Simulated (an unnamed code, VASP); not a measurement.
**GePt2 in VASP and in the unnamed code**

```
Ge Pt
1.0
     6.74399    0.00000    0.00000
    -3.37199    5.84046    0.00000
     0.00000    0.00000    3.54096
Ge Pt
3 6
Direct
  0.66667 0.33333 0.00000
  0.33333 0.66667 0.00000
  0.00000 0.00000 0.50000
  0.62181 0.00000 0.50000
  0.37819 0.37819 0.50000
  0.00000 0.62181 0.50000
  0.00000 0.28307 0.00000
  0.71693 0.71693 0.00000
  0.28307 0.00000 0.00000
```

Alike in both runs: task relaxation of cell and atoms; functional PBEsol; k mesh 6 × 6 × 10; occupations gaussian, width 0.1 eV; no spin polarisation.

```csv
,VASP,unnamed code
version,VASP 6.6.1,unnamed code
potentials or method,"VASP PAW PBE potentials, release 64 (Ge_d, Pt)","scalar-relativistic, plane waves, PAW"
plane-wave cutoff (eV),620,420
valence electrons in the cell,102,150
```

```tsv
	VASP	unnamed code	unnamed code less VASP
gap on the k mesh at the Fermi level, each at its own relaxed structure (eV)	none	none	-
relaxed volume (Å³/atom)	15.22	15.21	-0.007
relaxed length of the cell vector where the two differ most in proportion (Å)	3.455	3.459	+0.0035
```

VASP's potentials were made for PBE, not for PBEsol. A gap of «none» marks a metal or a gap that the smearing closes. VASP's potentials hold 102 valence electrons a cell and the unnamed code's 150, so a difference there can come from the potentials and not from the codes.

Neither program's run includes spin-orbit coupling.

Time and hardware:

|  | VASP | unnamed code |
| --- | --- | --- |
| wall time | not given | 154 s |
| run on | 8 cores (one MPI rank each) | 2 threads |
| processor | Intel Xeon Platinum 8375C (Ice Lake) | AMD EPYC 7B13 (Zen 3) |
| launch command | `mpirun -np 8 vasp_std > vasp.out` | `dft run input.yaml --threads 2 --pin off --max-ram 5120MiB --backend cpu --events-out ev --progress --plain --runs-dir out` |

Each time is that of a single run on a shared host, so it is rough. The unnamed code's time covers its whole relaxation, of 7 steps. The unnamed code was a development build.
